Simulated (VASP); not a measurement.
# CrTeSe in VASP: settings compared

The runs below take CrTeSe through relaxation of cell and atoms, with PBE, PBEsol, LDA, r2SCAN.

All numbers are computed with VASP 6.6.1; they aren't measurements. Logs are shortened: lines on timing, memory, paths and dates and some standing lists are left out, and cuts for length are marked.

**1. The cell of the first run**

The cell holds a slab with vacuum, 3 atoms: a = 3.561 Å, b = 3.561 Å, c = 18.000 Å, α = 90.00°, β = 90.00°, γ = 120.00°.

**2. Relaxation of cell and atoms, PBE**

Contents of INCAR:

```
PREC = Accurate
ENCUT = 500
EDIFF = 1E-7
ISMEAR = -1
SIGMA = 0.02
LREAL = F
LASPH = T
NELM = 120
ALGO = Normal
ISIF = 3
LWAVE = F
LCHARG = F
LDIPOL = T
IDIPOL = 3
DIPOL = 0.5 0.5 0.500
GGA = PE
IBRION = 2
NSW = 80
EDIFFG = -0.005
GGA_COMPAT = F
NELMIN = 4
NELMDL = -8
LATTICE_CONSTRAINTS = .TRUE. .TRUE. .FALSE.
```

Contents of KPOINTS:

```
regular mesh
0
Gamma
  12 12 1
```

Contents of POSCAR:

```
CrTeSe
1.0
    3.5605218350      0.0000000000      0.0000000000
   -1.7802609175      3.0835023598      0.0000000000
    0.0000000000      0.0000000000     18.0000000000
Cr Se Te
1 1 1
Direct
    0.3333333333      0.6666666667      0.5000000000
    0.6666666667      0.3333333333      0.5965670839
    0.6666666667      0.3333333333      0.4034329161
```

Potentials or basis: VASP PAW PBE potentials, release 64 (Cr_pv, Se, Te).

On the command line:

```
> cat potpaw_PBE.64/Cr_pv/POTCAR potpaw_PBE.64/Se/POTCAR potpaw_PBE.64/Te/POTCAR > POTCAR
> mpirun -np 1 vasp_std > vasp.out
```

OUTCAR:

```text
PREC = Accurate
   ENCUT = 500
   EDIFF = 1E-7
   ISMEAR = -1
   LREAL = F
   LASPH = T
   NELM = 120
   ISIF = 3
   GGA = PE
   IBRION = 2
   NSW = 80
   EDIFFG = -0.005
   NELMIN = 4
   NELMDL = -8

 ion  position               nearest neighbor table
   1  0.333  0.667  0.500-   2 2.69   3 2.69   2 2.69   3 2.69   2 2.69   3 2.69
   2  0.667  0.333  0.597-   1 2.69   1 2.69   1 2.69
   3  0.667  0.333  0.403-   1 2.69   1 2.69   1 2.69

  LATTYP: Found a hexagonal cell.
 ALAT       =     3.5605218350
 C/A-ratio  =     5.0554387346

  Lattice vectors:

 A1 = (   3.5605218350,   0.0000000000,   0.0000000000)
 A2 = (  -1.7802609175,   3.0835023598,   0.0000000000)
 A3 = (   0.0000000000,   0.0000000000,  18.0000000000)

Analysis of symmetry for initial positions (statically):
=====================================================================
 Subroutine PRICEL returns:
 Original cell was already a primitive cell.

 Routine SETGRP: Setting up the symmetry group for a
 hexagonal supercell.

 Subroutine GETGRP returns: Found  6 space group operations
 (whereof  6 operations were pure point group operations)
 out of a pool of 24 trial point group operations.

The static configuration has the point symmetry C_3v.

Analysis of symmetry for dynamics (positions and initial velocities):
=====================================================================
 Subroutine PRICEL returns:
 Original cell was already a primitive cell.

 Routine SETGRP: Setting up the symmetry group for a
 hexagonal supercell.

 Subroutine GETGRP returns: Found  6 space group operations
 (whereof  6 operations were pure point group operations)
 out of a pool of 24 trial point group operations.

The dynamic configuration has the point symmetry C_3v.

 Subroutine INISYM returns: Found  6 space group operations
 (whereof  6 operations are pure point group operations),
 and found     1 'primitive' translations

----------------------------------------------------------------------------------------

                                     Primitive cell

  volume of cell :     197.6198

  direct lattice vectors                    reciprocal lattice vectors
     3.560521835  0.000000000  0.000000000     0.280857707  0.162153273  0.000000000
    -1.780260917  3.083502360  0.000000000     0.000000000  0.324306546  0.000000000
     0.000000000  0.000000000 18.000000000     0.000000000  0.000000000  0.055555556

  length of vectors
     3.560521835  3.560521835 18.000000000     0.324306546  0.324306546  0.055555556

  position of ions in fractional coordinates (direct lattice)
     0.333333333  0.666666667  0.500000000
     0.666666667  0.333333333  0.596567084
     0.666666667  0.333333333  0.403432916

  ion indices of the primitive-cell ions
   primitive index   ion index
                 1           1
                 2           2
                 3           3

----------------------------------------------------------------------------------------

 KPOINTS: regular mesh

Automatic generation of k-mesh.
 Grid dimensions read from file:
 generate k-points for:   12   12    1

 Generating k-lattice:

  Cartesian coordinates                     Fractional coordinates (reciprocal lattice)
     0.023404809  0.013512773  0.000000000     0.083333333  0.000000000  0.000000000
     0.000000000  0.027025546  0.000000000     0.000000000  0.083333333  0.000000000
     0.000000000  0.000000000  0.055555556     0.000000000  0.000000000  1.000000000

  Length of vectors
     0.027025546  0.027025546  0.055555556

  Shift w.r.t. Gamma in fractional coordinates (k-lattice)
     0.000000000  0.000000000  0.000000000

 Subroutine IBZKPT returns following result:
 ===========================================

 Found     19 irreducible k-points:

 Following reciprocal coordinates:
            Coordinates               Weight
  0.000000  0.000000  0.000000      1.000000
  0.083333 -0.000000  0.000000      6.000000
  0.166667  0.000000  0.000000      6.000000
  0.250000  0.000000  0.000000      6.000000
  0.333333  0.000000  0.000000      6.000000
  0.416667 -0.000000  0.000000      6.000000
[... 11 lines left out ...]
  0.333333  0.250000  0.000000     12.000000
  0.333333  0.333333  0.000000      2.000000
   k-points           NKPTS =     19   k-points in BZ     NKDIM =     19   number of bands    NBANDS=     16
   number of dos      NEDOS =    301   number of ions     NIONS =      3
   total plane-waves  NPLWV = 109760
   dimension x,y,z NGX =    28 NGY =   28 NGZ =  140
   dimension x,y,z NGXF=    56 NGYF=   56 NGZF=  280
   ions per type =               1   1   1
   NGX,Y,Z   is equivalent  to a cutoff of  13.07, 13.07, 12.93 a.u.
   NGXF,Y,Z  is equivalent  to a cutoff of  26.15, 26.15, 25.86 a.u.
 SYSTEM =  unknown system
   PREC   = accura    normal or accurate (medium, high low for compatibility)
   ISTART =      0    job   : 0-new  1-cont  2-samecut
   ICHARG =      2    charge: 1-file 2-atom 10-const
   ISPIN  =      1    spin polarized calculation?
   LNONCOLLINEAR =      F non collinear calculations
   LSORBIT =      F    spin-orbit coupling
   LASPH  =      T    aspherical Exc in radial PAW
   ENCUT  =  500.0 eV  36.75 Ry    6.06 a.u.   6.49  6.49 32.82*2*pi/ulx,y,z
   NELM   =    120;   NELMIN=  4; NELMDL= -8     # of ELM steps
   EDIFF  = 0.1E-06   stopping-criterion for ELM
   LREAL  =      F    real-space projection
   EDIFFG = -.5E-02   stopping-criterion for IOM
   NSW    =     80    number of steps for IOM
   IBRION =      2    ionic relax: 0-MD 1-quasi-New 2-CG
   NFREE  =      1    steps in history (QN), initial steepest desc. (CG)
   ISIF   =      3    stress and relaxation
   ISYM   =      2    0-nonsym 1-usesym 2-fastsym
   POTIM  = 0.5000    time-step for ionic-motion
   TEBEG  =    0.0;   TEEND  =   0.0 temperature during run
   PSTRESS=    0.0 pullay stress
   NELECT =      24.0000    total number of electrons
   NUPDOWN=      -1.0000    fix difference up-down
   EMIN   =  10.00;   EMAX   =-10.00  energy-range for DOS
   EFERMI =   0.00;   METHOD = LEGACY
   ISMEAR =    -1;   SIGMA  =   0.02  broadening in eV -4-tet -1-fermi 0-gaus
   EFERMI_NEDOS =   21; number of points for ismear=-14 and -15
   IALGO  =     38    algorithm
   IMIX   =      4    mixing-type and parameters
     AMIX     =   0.40;   BMIX     =  1.00
     AMIX_MAG =   1.60;   BMIX_MAG =  1.00
  volume/ion in A,a.u.               =      65.87       444.53
  Fermi-wavevector in a.u.,A,eV,Ry     =   0.810715  1.532030  8.942558  0.657259
  Thomas-Fermi vector in A             =   1.919942
   LORBIT       =      0    0 simple, 1 ext, 2 COOP (PROOUT), +10 PAW based schemes
   GGA     = PE    functional components
   LHFCALC =     F    Hartree Fock is set to
   AEXX    =    0.0000 exact exchange contribution
   IVDW    =     0    specifies the selected vdW correction
   LEPSILON=     F    determine dielectric tensor
   LRPA    =     F    only Hartree local field effects (RPA)
 conjugate gradient relaxation of ions
 non-spin polarized calculation
  energy-cutoff  :      500.00
  volume of cell :      197.62
 maximum number of plane-waves:      5093
 NGX is ok and might be reduce to    28
   NGX = 13   NGY = 13   NGZ = 65

--------------------------------------- Ionic step        1  -------------------------------------------

 number of electron      23.9999994 magnetization

 Free energy of the ion-electron system (eV)
  ---------------------------------------------------
  ext. energy  EPLUGINS =         0.00000000
  ---------------------------------------------------
  free energy    TOTEN  =       -16.31327465 eV

  energy without entropy =      -16.31327453  energy(sigma->0) =      -16.31327459

------------------------ aborting loop because EDIFF is reached ----------------------------------------

  FORCE on cell =-STRESS in cart. coord.  units (eV):
  Direction    XX          YY          ZZ          XY          YZ          ZX
  --------------------------------------------------------------------------------------
  -------------------------------------------------------------------------------------
  Total       -4.6802214     -4.6802214     -5.3582877      0.0000000      0.0000000      0.0000000
  in kB      -37.9442995    -37.9442995    -43.4416352      0.0000000      0.0000000      0.0000000
  external PRESSURE =     -39.7767447 kB  Pullay stress =       0.0000000 kB
[... 18 lines left out ...]
  FREE ENERGIE OF THE ION-ELECTRON SYSTEM (eV)
  ---------------------------------------------------
  free  energy   TOTEN  =       -16.3132746498 eV

  energy  without entropy=      -16.3132745327  energy(sigma->0) =      -16.31327459

 dipolmoment           0.000000      0.000000     -0.021658 electrons x Angstroem

--------------------------------------- Ionic step        2  -------------------------------------------

 number of electron      24.0000001 magnetization

------------------------ aborting loop because EDIFF is reached ----------------------------------------
[... 63 lines left out ...]
  FREE ENERGIE OF THE ION-ELECTRON SYSTEM (eV)
  ---------------------------------------------------
  free  energy   TOTEN  =       -16.9062767601 eV

  energy  without entropy=      -16.9062767595  energy(sigma->0) =      -16.90627676

[... ionic steps 4 to 8 ...]

--------------------------------------- Ionic step        9  -------------------------------------------

 number of electron      23.9999999 magnetization

------------------------ aborting loop because EDIFF is reached ----------------------------------------
[... 69 lines left out ...]
--------------------------------------- Ionic step       11  -------------------------------------------

 number of electron      23.9999999 magnetization

 dipolmoment           0.000000      0.000000      0.042738 electrons x Angstroem

 Free energy of the ion-electron system (eV)
  ---------------------------------------------------
  ext. energy  EPLUGINS =         0.00000000
  ---------------------------------------------------
  free energy    TOTEN  =       -16.92833273 eV

  energy without entropy =      -16.92833272  energy(sigma->0) =      -16.92833273

 E-fermi :  -0.4735     XC(G=0):  -4.4125

 val. band max:       -0.7974219485   @ k =   0.0000   0.0000   0.0000
 cond. band min:      -0.1728989190   @ k =   0.3333   0.3333   0.0000
 fundamental gap:      0.6245230296
 Fermi energy:        -0.4734926536

 k-point     1 :       0.0000    0.0000    0.0000
  band No.  band energies     occupation
      1     -43.6425      2.00000
      2     -43.6010      2.00000
      3     -43.6010      2.00000
      4     -14.6977      2.00000
      5     -13.4918      2.00000
      6      -6.0091      2.00000
[... 340 lines left out ...]
      5     -10.8923      2.00000
      6      -5.4432      2.00000
[... 8 lines left out ...]
     15       0.8393      0.00000
     16       2.2665      0.00000

------------------------ aborting loop because EDIFF is reached ----------------------------------------

 vacuum level on the upper side and lower side of the slab       (xc-potential included)         0.325        -0.453

  FORCE on cell =-STRESS in cart. coord.  units (eV):
  Direction    XX          YY          ZZ          XY          YZ          ZX
  --------------------------------------------------------------------------------------
  -------------------------------------------------------------------------------------
  Total        0.0008238      0.0008238     -0.0156263      0.0000000      0.0000000     -0.0000000
  in kB        0.0075441      0.0075441     -0.1430945      0.0000000      0.0000000     -0.0000000
  external PRESSURE =      -0.0426688 kB  Pullay stress =       0.0000000 kB
[... 18 lines left out ...]
  FREE ENERGIE OF THE ION-ELECTRON SYSTEM (eV)
  ---------------------------------------------------
  free  energy   TOTEN  =       -16.9283327284 eV

  energy  without entropy=      -16.9283327225  energy(sigma->0) =      -16.92833273

 reached required accuracy - stopping structural energy minimisation

 vacuum level on the upper side and lower side of the slab         4.618         3.811
```

Wall time 7.3 min (1 thread of Intel Xeon 6975P-C (Granite Rapids), shared host); peak memory 0.39 GiB.

Results:

| Item | Value |
| --- | --- |
| Free energy | -16.9283 eV |
| Relaxed cell | a = 3.350 Å, b = 3.350 Å, c = 18.000 Å, α = 90.00°, β = 90.00°, γ = 120.00° |
| Space group after relaxing (to 0.1 Å) | P3m1 (No. 156) |
| Energy gained by relaxing | 205.0 meV/atom |
| Ionic steps | 11 |
| Band gap on the k mesh | 0.62 eV (least direct gap 0.65 eV) |

Step by step:
| step | energy change (eV) | largest force (eV/Å) | pressure (GPa) | volume (Å³) |
| --- | --- | --- | --- | --- |
| 1 | 0.0000 | 2.3256 | -3.98 | 197.62 |
| 2 | -0.5889 | 0.4147 | 0.63 | 168.99 |
| 3 | -0.5930 | 0.5467 | 0.17 | 170.75 |
| 4 | -0.6098 | 0.2898 | -0.02 | 173.35 |
| 5 | -0.6102 | 0.2251 | 0.00 | 172.99 |
| 6 | -0.6140 | 0.1331 | -0.13 | 174.57 |
| 7 | -0.6144 | 0.0879 | -0.18 | 175.32 |
| 8 | -0.6150 | 0.0287 | 0.04 | 174.86 |
| 9 | -0.6150 | 0.0209 | 0.00 | 174.95 |
| 10 | -0.6151 | 0.0075 | 0.00 | 174.97 |
| 11 | -0.6151 | 0.0009 | 0.00 | 174.96 |

Final structure:
```xyz
3
Lattice="3.3502 0.0000 0.0000 -1.6751 2.9014 0.0000 0.0000 0.0000 18.0000" Properties=species:S:1:pos:R:3 pbc="T T T"
Cr    0.0000    1.9342    9.0884
Se    1.6751    0.9671   10.5951
Te    1.6751    0.9671    7.3165
```

Levels at points of the mesh, in eV from the valence-band top:
```tsv
k point	band 10	band 11	band 12	band 13	band 14	band 15
(0.00, 0.00, 0.00)	-0.63	-0.63	0.00	2.62	2.62	3.56
(0.50, 0.00, 0.00)	-1.43	-0.57	-0.52	0.88	1.03	2.61
```

Caveat: the relaxation moved the vacuum too, so the length across it says nothing of the material; spin-orbit coupling is left out, which moves the levels of the heavy elements.

(Part 1 of 2 ends here.)
